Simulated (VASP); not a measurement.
# Sn4Se3 (R-3m) in VASP: a series of runs, part 2 of 2

VASP 6.6.1. The steps go on from the part before.

### 5 Single point, PBE

This run uses another cell than the first one, of 32.01 Å³/atom.

Input file INCAR:

```
PREC     = Accurate       # precision mode
ENCUT    = 500            # plane-wave cutoff, eV
EDIFF    = 1E-6           # SCF threshold, eV
ISMEAR   = 0              # smearing method
SIGMA    = 0.2            # smearing width, eV
LREAL    = False          # projectors in reciprocal space
LASPH    = True           # aspherical terms in the spheres
NELM     = 120            # most SCF steps
ALGO     = Normal         # electronic algorithm
ISIF     = 2              # what is computed and relaxed
LWAVE    = False          # write WAVECAR
LCHARG   = False          # write CHGCAR
GGA      = PE             # functional
NBANDS   = 46             # bands
GGA_COMPAT= False
```

Input file KPOINTS:

```
Automatic mesh
0
Gamma
  3 3 3
```

Input file POSCAR:

```
Sn4Se3
1.0
    3.7857268453      2.1856904132      4.5135641473
   -3.7857268453      2.1856904132      4.5135641473
    0.0000000000     -4.3713808264      4.5135641473
Sn Se
4 3
Direct
    0.7148380968      0.7148380968      0.7148380968
    0.2851619032      0.2851619032      0.2851619032
    0.0000000000      0.0000000000      0.0000000000
    0.5000000000      0.5000000000      0.5000000000
    0.0000000000      0.0000000000      0.5000000000
    0.5000000000      0.0000000000      0.0000000000
    0.0000000000      0.5000000000      0.0000000000
```

Potentials or basis: VASP PAW PBE potentials, release 64 (Sn_d, Se).

Launch:

```sh
$ cat potpaw_PBE.64/Sn_d/POTCAR potpaw_PBE.64/Se/POTCAR > POTCAR
$ mpirun -np 1 vasp_std > vasp.out
```

OUTCAR:

```text
PREC = Accurate
   ENCUT = 500
   EDIFF = 1E-6
   ISMEAR = 0
   LREAL = False
   LASPH = True
   NELM = 120
   ISIF = 2
   GGA = PE

 ion  position               nearest neighbor table
   1  0.715  0.715  0.715-   5 2.71   6 2.71   7 2.71   4 2.91
   2  0.285  0.285  0.285-   5 2.71   6 2.71   7 2.71   4 2.91
   3  0.000  0.000  0.000-   5 3.14   5 3.14   7 3.14   6 3.14   7 3.14   6 3.14
   4  0.500  0.500  0.500-   1 2.91   2 2.91
   5  0.000  0.000  0.500-   1 2.71   2 2.71   3 3.14   3 3.14
   6  0.500  0.000  0.000-   1 2.71   2 2.71   3 3.14   3 3.14
   7  0.000  0.500  0.000-   1 2.71   2 2.71   3 3.14   3 3.14

  LATTYP: Found a trigonal (rhomboedric) cell.
 ALAT       =     6.2834092371
 COS(alpha) =     0.2739979402

  Lattice vectors:

 A1 = (   3.7857268453,   2.1856904132,   4.5135641473)
 A2 = (  -3.7857268453,   2.1856904132,   4.5135641473)
 A3 = (   0.0000000000,  -4.3713808264,   4.5135641473)

Analysis of symmetry for initial positions (statically):
=====================================================================
 Subroutine PRICEL returns:
 Original cell was already a primitive cell.

 Routine SETGRP: Setting up the symmetry group for a
 trigonal (rhombohedral) supercell.

 Subroutine GETGRP returns: Found 12 space group operations
 (whereof 12 operations were pure point group operations)
 out of a pool of 12 trial point group operations.

The static configuration has the point symmetry D_3d.

Analysis of symmetry for dynamics (positions and initial velocities):
=====================================================================
 Subroutine PRICEL returns:
 Original cell was already a primitive cell.

 Routine SETGRP: Setting up the symmetry group for a
 trigonal (rhombohedral) supercell.

 Subroutine GETGRP returns: Found 12 space group operations
 (whereof 12 operations were pure point group operations)
 out of a pool of 12 trial point group operations.

The dynamic configuration has the point symmetry D_3d.

 Subroutine INISYM returns: Found 12 space group operations
 (whereof 12 operations are pure point group operations),
 and found     1 'primitive' translations

----------------------------------------------------------------------------------------

                                     Primitive cell

  volume of cell :     224.0829

  direct lattice vectors                    reciprocal lattice vectors
     3.785726845  2.185690413  4.513564147     0.132075034  0.076253556  0.073851467
    -3.785726845  2.185690413  4.513564147    -0.132075034  0.076253556  0.073851467
     0.000000000 -4.371380826  4.513564147     0.000000000 -0.152507112  0.073851467

  length of vectors
     6.283409237  6.283409237  6.283409237     0.169447509  0.169447509  0.169447509

  position of ions in fractional coordinates (direct lattice)
     0.714838097  0.714838097  0.714838097
     0.285161903  0.285161903  0.285161903
     0.000000000  0.000000000  0.000000000
     0.500000000  0.500000000  0.500000000
     0.000000000  0.000000000  0.500000000
     0.500000000  0.000000000  0.000000000
     0.000000000  0.500000000  0.000000000

  ion indices of the primitive-cell ions
   primitive index   ion index
                 1           1
[... 34 lines left out ...]
            Coordinates               Weight
  0.000000  0.000000  0.000000      1.000000
  0.333333  0.000000  0.000000      6.000000
  0.333333  0.333333  0.000000      6.000000
 -0.333333  0.333333  0.000000      6.000000
  0.333333  0.333333  0.333333      2.000000
 -0.333333  0.333333  0.333333      6.000000
   k-points           NKPTS =      6   k-points in BZ     NKDIM =      6   number of bands    NBANDS=     46
   number of dos      NEDOS =    301   number of ions     NIONS =      7
   total plane-waves  NPLWV = 110592
   dimension x,y,z NGX =    48 NGY =   48 NGZ =   48
   dimension x,y,z NGXF=    96 NGYF=   96 NGZF=   96
   ions per type =               4   3
   NGX,Y,Z   is equivalent  to a cutoff of  12.70, 12.70, 12.70 a.u.
   NGXF,Y,Z  is equivalent  to a cutoff of  25.40, 25.40, 25.40 a.u.
 SYSTEM =  unknown system
   PREC   = accura    normal or accurate (medium, high low for compatibility)
   ISTART =      0    job   : 0-new  1-cont  2-samecut
   ICHARG =      2    charge: 1-file 2-atom 10-const
   ISPIN  =      1    spin polarized calculation?
   LNONCOLLINEAR =      F non collinear calculations
   LSORBIT =      F    spin-orbit coupling
   LASPH  =      T    aspherical Exc in radial PAW
   ENCUT  =  500.0 eV  36.75 Ry    6.06 a.u.  11.46 11.46 11.46*2*pi/ulx,y,z
   NELM   =    120;   NELMIN=  2; NELMDL= -5     # of ELM steps
   EDIFF  = 0.1E-05   stopping-criterion for ELM
   LREAL  =      F    real-space projection
   EDIFFG = 0.1E-04   stopping-criterion for IOM
   NSW    =      0    number of steps for IOM
   IBRION =     -1    ionic relax: 0-MD 1-quasi-New 2-CG
   NFREE  =      0    steps in history (QN), initial steepest desc. (CG)
   ISIF   =      2    stress and relaxation
   ISYM   =      2    0-nonsym 1-usesym 2-fastsym
   POTIM  = 0.5000    time-step for ionic-motion
   TEBEG  =    0.0;   TEEND  =   0.0 temperature during run
   PSTRESS=    0.0 pullay stress
   NELECT =      74.0000    total number of electrons
   NUPDOWN=      -1.0000    fix difference up-down
   EMIN   =  10.00;   EMAX   =-10.00  energy-range for DOS
   EFERMI =   0.00;   METHOD = LEGACY
   ISMEAR =     0;   SIGMA  =   0.20  broadening in eV -4-tet -1-fermi 0-gaus
   EFERMI_NEDOS =   21; number of points for ismear=-14 and -15
   IALGO  =     38    algorithm
   IMIX   =      4    mixing-type and parameters
     AMIX     =   0.40;   BMIX     =  1.00
     AMIX_MAG =   1.60;   BMIX_MAG =  1.00
  volume/ion in A,a.u.               =      32.01       216.03
  Fermi-wavevector in a.u.,A,eV,Ry     =   1.131573  2.138362 17.421673  1.280457
  Thomas-Fermi vector in A             =   2.268272
   LORBIT       =      0    0 simple, 1 ext, 2 COOP (PROOUT), +10 PAW based schemes
   GGA     = PE    functional components
   LHFCALC =     F    Hartree Fock is set to
   AEXX    =    0.0000 exact exchange contribution
   IVDW    =     0    specifies the selected vdW correction
   LEPSILON=     F    determine dielectric tensor
   LRPA    =     F    only Hartree local field effects (RPA)
 non-spin polarized calculation
 Gauss-broadening in eV      SIGMA  =   0.20
  energy-cutoff  :      500.00
  volume of cell :      224.08
 maximum number of plane-waves:      5702
 NGX is ok and might be reduce to    48
   NGX = 23   NGY = 23   NGZ = 23

 number of electron      74.0000004 magnetization

 Free energy of the ion-electron system (eV)
  ---------------------------------------------------
  ext. energy  EPLUGINS =         0.00000000
  ---------------------------------------------------
  free energy    TOTEN  =       -25.81075072 eV

  energy without entropy =      -25.71158069  energy(sigma->0) =      -25.76116571

 E-fermi :   4.6987     XC(G=0):  -8.8957

 val. band max:        4.5881183438   @ k =  -0.3333   0.3333   0.3333
 cond. band min:       4.7081361126   @ k =   0.3333   0.3333   0.3333
 fundamental gap:      0.1200177688
 Fermi energy:         4.6986953697

 k-point     1 :       0.0000    0.0000    0.0000
  band No.  band energies     occupation
      1     -17.5967      2.00000
      2     -17.5967      2.00000
      3     -17.5640      2.00000
      4     -17.5640      2.00000
      5     -17.5594      2.00000
      6     -17.3694      2.00000
[... 283 lines left out ...]
     45       8.0854      0.00000
     46       8.4680      0.00000

------------------------ aborting loop because EDIFF is reached ----------------------------------------

  FORCE on cell =-STRESS in cart. coord.  units (eV):
  Direction    XX          YY          ZZ          XY          YZ          ZX
  --------------------------------------------------------------------------------------
  -------------------------------------------------------------------------------------
  Total        0.6159248      0.6159248      0.6779067      0.0000000      0.0000000      0.0000000
  in kB        4.4038192      4.4038192      4.8469857      0.0000000      0.0000000      0.0000000
  external PRESSURE =       4.5515414 kB  Pullay stress =       0.0000000 kB

 VOLUME and BASIS-vectors are now :
 -----------------------------------------------------------------------------
  energy-cutoff  :      500.00
  volume of cell :      224.08
      direct lattice vectors                 reciprocal lattice vectors
     3.785726845  2.185690413  4.513564147     0.132075034  0.076253556  0.073851467
    -3.785726845  2.185690413  4.513564147    -0.132075034  0.076253556  0.073851467
     0.000000000 -4.371380826  4.513564147     0.000000000 -0.152507112  0.073851467

 POSITION                                       TOTAL-FORCE (eV/Angst)
 -----------------------------------------------------------------------------------
      0.00000      0.00000      9.67940         0.000000      0.000000     -0.045463
      0.00000      0.00000      3.86129         0.000000     -0.000000      0.045463
      0.00000      0.00000      0.00000         0.000000     -0.000000     -0.000000
      0.00000      0.00000      6.77035        -0.000000     -0.000000      0.000000
      0.00000     -2.18569      2.25678         0.000000     -0.000000     -0.000000
      1.89286      1.09285      2.25678         0.000000     -0.000000     -0.000000
     -1.89286      1.09285      2.25678         0.000000     -0.000000     -0.000000
 -----------------------------------------------------------------------------------
    total drift:                                0.000000      0.000000     -0.000000

  FREE ENERGIE OF THE ION-ELECTRON SYSTEM (eV)
  ---------------------------------------------------
  free  energy   TOTEN  =       -25.8107507245 eV

  energy  without entropy=      -25.7115806857  energy(sigma->0) =      -25.76116571
```

Wall time 44 s (1 thread of AMD EPYC 9R45 (Zen 5), shared host); peak memory 0.3 GiB.

What came out:

* Free energy: -25.8108 eV
* Pressure: 0.5 GPa
* Largest force: 0.045 eV/Å
* Band gap on the k mesh: zero (bands 37 and 38 overlap by 0.41 eV)

Forces in eV/Å, atoms in the order of the input:
```
Sn   0.000  0.000 -0.045
Sn   0.000  0.000  0.045
Sn   0.000  0.000  0.000
Sn   0.000  0.000  0.000
Se   0.000  0.000  0.000
Se   0.000  0.000  0.000
Se   0.000  0.000  0.000
```

Levels at points of the mesh, in eV from the Fermi level:
| k point | band 33 | band 34 | band 35 | band 36 | band 37 | band 38 | band 39 | band 40 | band 41 | band 42 |
| --- | --- | --- | --- | --- | --- | --- | --- | --- | --- | --- |
| (0.00, 0.00, 0.00) | -3.24 | -2.05 | -2.05 | -1.30 | -0.40 | -0.40 | 1.13 | 1.37 | 1.37 | 3.11 |

Caveat: semilocal functionals underestimate gaps, so a narrow gap can read as zero; spin-orbit coupling is left out, which moves the levels of the heavy elements.

### 6 Overview

| cell | smearing | gap on the mesh (eV) | pressure (GPa) | largest force (eV/Å) |
| --- | --- | --- | --- | --- |
| a = 6.406 Å, angles 62.1°, 7 atoms, atomic positions A | gaussian 0.2 eV | none | -0.2 | - |
| a = 6.189 Å, angles 68.6°, 7 atoms, atomic positions B | gaussian 0.2 eV | none | 0.6 | 0.04 |
| a = 5.963 Å, angles 84.1°, 7 atoms, atomic positions C | gaussian 0.1 eV | - | 0.0 | - |
| a = 6.283 Å, angles 74.1°, 7 atoms, atomic positions D | gaussian 0.2 eV | none | 0.5 | 0.05 |

Alike in all rows: task single point; level PBE; potentials or basis VASP PAW PBE potentials, release 64 (Sn_d, Se); no spin polarisation; k mesh 3 × 3 × 3; cutoff (eV) 500.

Caveats: some runs use coarse meshes; spin-orbit coupling is left out, which moves the levels of the heavy elements; semilocal functionals underestimate gaps, so a narrow gap can read as zero (at least some runs).

Total energies depend on the potentials used, so only differences within one code and one set of settings carry meaning.
